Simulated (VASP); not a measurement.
# CrTe2: single point with r2SCAN

The system is CrTe2, a slab with vacuum.

```xyz
3
Lattice="3.4864 0.0000 0.0000 -1.7432 3.0193 0.0000 0.0000 0.0000 31.0454" Properties=species:S:1:pos:R:3 pbc="T T T"
Cr    0.0000    2.0129    9.0000
Te    1.7432    1.0064   10.6851
Te    1.7432    1.0064    7.3149
```

* Program: VASP 6.6.1
* Task: single point
* Functional: r2SCAN
* Potentials or basis: VASP PAW PBE potentials, release 64 (Cr_pv, Te)
* Cutoff: 440 eV
* k mesh: 12 × 12 × 1
* Occupations: gaussian, width 0.01 eV
* Spin: no spin polarisation

```
Largest force                          : 0.007 eV/Å
Band gap on the k mesh                 : 0.54 eV
Ionisation potential of the upper face : 4.98 eV
```

Forces on the atoms (eV/Å):
```
Cr   0.000  0.000  0.000
Te   0.000  0.000  0.007
Te   0.000  0.000 -0.007
```

Levels at points of the mesh, in eV from the valence-band top:
```csv
k point,band 8,band 9,band 10,band 11,band 12,band 13,band 14,band 15,band 16,band 17
"(0.00, 0.00, 0.00)",-1.41,-1.41,-0.77,-0.77,-0.22,3.20,3.20,3.22,3.22,3.82
"(0.50, 0.00, 0.00)",-3.41,-2.00,-1.35,-0.67,-0.65,0.77,0.95,2.81,3.03,3.43
```

It took 8.6 min on 1 thread of Intel(R) Xeon(R) Processor (Emerald Rapids), on a shared host, peak memory 0.43 GiB.

Caveat: the PAW data sets were made with another functional, which shifts forces and pressure a little; spin-orbit coupling is left out, which moves the levels of the heavy elements. Spin polarisation is off, so any magnetic state and its effect on volume and gap are missing.
